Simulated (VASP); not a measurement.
Write the native input for VASP 6.6.1 that does the following.

```
Task                   : single point
Functional             : PBE
Potentials or basis    : VASP PAW PBE potentials, release 64 (Ag, Sc_sv, Te)
Cutoff                 : 520 eV
k mesh                 : 8 × 8 × 8
Occupations            : gaussian, width 0.01 eV
Spin                   : no spin polarisation
Dipole correction      : no
Further INCAR settings : ALGO = Normal; EDIFF = 1e-06; NBANDS = 25
```

The structure of ScAgTe2 lies in POSCAR:

```
ScAgTe2
1.0
    2.1060068624      1.2159036289      7.0056316388
   -2.1060068624      1.2159036289      7.0056316388
    0.0000000000     -2.4318072578      7.0056316388
Ag Sc Te
1 1 2
Direct
    1.0000000000      0.0000000000      0.0000000000
    0.5000000000      0.5000000000      0.5000000000
    0.2465396917      0.2465396917      0.2465396917
    0.7534603083      0.7534603083      0.7534603083
```

One way to write it, as run:

INCAR

```
PREC = Accurate
ENCUT = 520
EDIFF = 1E-6
ISMEAR = 0
SIGMA = 0.01
LREAL = False
LASPH = True
NELM = 60
ALGO = Normal
ISIF = 2
LWAVE = False
LCHARG = False
GGA = PE
NBANDS = 25
```

KPOINTS

```
Automatic mesh
0
Gamma
  8 8 8
```

Potentials or basis: VASP PAW PBE potentials, release 64 (Ag, Sc_sv, Te).

Launch:

```bash
$ cat potpaw_PBE.64/Ag/POTCAR potpaw_PBE.64/Sc_sv/POTCAR potpaw_PBE.64/Te/POTCAR > POTCAR
$ mpirun -np 1 vasp_std > vasp.out
```

It gave:

The pressure is 0.4 GPa. The largest force is 0.073 eV/Å and the band gap on the k mesh is 0.29 eV (least direct gap 0.84 eV).

Caveat: semilocal functionals underestimate gaps, and a narrow one can read as zero; spin-orbit coupling is left out, which moves the levels of the heavy elements.

Wall time 9.3 min on 1 thread of Intel(R) Xeon(R) Platinum 8259CL CPU @ 2.50GHz (Skylake/Cascade Lake), with other jobs on the host, peak memory 0.52 GiB.
